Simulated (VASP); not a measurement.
MgB2, 3 atoms in the cell. Symmetry: P6/mmm, No. 191, hexagonal system. The conventional cell has a = 3.069 Å, b = 3.069 Å, c = 3.512 Å, α = 90.00°, β = 90.00°, γ = 120.00°. Mg (site symmetry 6/mmm) has 12 B at 2.49 Å and 6 Mg at 3.07 Å within 3.3 Å. Within 2.5 Å of B (site symmetry -6m2) lie 3 B at 1.77 Å and 6 Mg at 2.49 Å. 

| Item | Value |
| --- | --- |
| Program | VASP 6.6.1 |
| Task | phonons |
| Functional | r2SCAN |
| Potentials or basis | VASP PAW PBE potentials, release 64 (Mg, B) |
| Cutoff | 520 eV |
| k mesh | 30 × 30 × 24 |
| Occupations | gaussian, width 0.1 eV |
| Spin | no spin polarisation |
| Dipole correction | no |
| Further INCAR settings | ALGO = Normal; EDIFF = 1e-08; NBANDS = 11; IBRION = 6; POTIM = 0.015; NSW = 1 |

Potentials or basis: VASP PAW PBE potentials, release 64 (Mg, B).

Command:

```console
$ cat potpaw_PBE.64/Mg/POTCAR potpaw_PBE.64/B/POTCAR > POTCAR
$ mpirun -np 8 vasp_std > vasp.out
```

Hardware: 8 MPI ranks on Intel(R) Xeon(R) 6975P-C (Granite Rapids) (shared host).

Q: How long does it take, and how much memory?

A: It took 16 min on 8 MPI ranks on Intel(R) Xeon(R) 6975P-C (Granite Rapids), with other jobs on the host, peak memory 2.8 GiB a rank. Counts: scf iterations 101, k points 1183.
